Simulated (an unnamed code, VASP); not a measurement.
**GaSb: VASP beside the unnamed code**

```
Ga Sb
1.0
     0.00000    3.05900    3.05900
     3.05900    0.00000    3.05900
     3.05900    3.05900    0.00000
Ga Sb
1 1
Direct
  0.00000 0.00000 0.00000
  0.25000 0.25000 0.25000
```

Alike in both runs: task single point; functional PBE; k mesh 6 × 6 × 6; occupations gaussian, width 0.1 eV; no spin polarisation.

```csv
,VASP,unnamed code
version,VASP 6.6.1,unnamed code
potentials or method,"VASP PAW PBE potentials, release 64 (Ga_d, Sb)","scalar-relativistic, plane waves, PAW"
plane-wave cutoff (eV),520,420
valence electrons in the cell,18,28
```

|  | VASP | unnamed code | unnamed code less VASP |
| --- | --- | --- | --- |
| gap on the k mesh at the Fermi level (eV) | none | none | - |
| pressure (GPa) | 2.5 | 2.4 | -0.07 |

A gap of «none» marks a metal or a gap that the smearing closes. VASP's potentials hold 18 valence electrons a cell and the unnamed code's 28, so a difference there can come from the potentials and not from the codes.

Neither program's run includes spin-orbit coupling.

Cost of the runs:

- unnamed code: 2.1 s of wall time on 1 thread of an Intel Xeon at 2.7 GHz, started by `dft run input.yaml --threads 1 --pin off --max-ram 2560MiB --backend cpu --events-out ev --progress --plain --runs-dir out`.

Each time is that of a single run on a host shared with other jobs, which can slow it. A run may also have computed things that aren't shown. The unnamed code was a development build. These times show the scale of the cost.
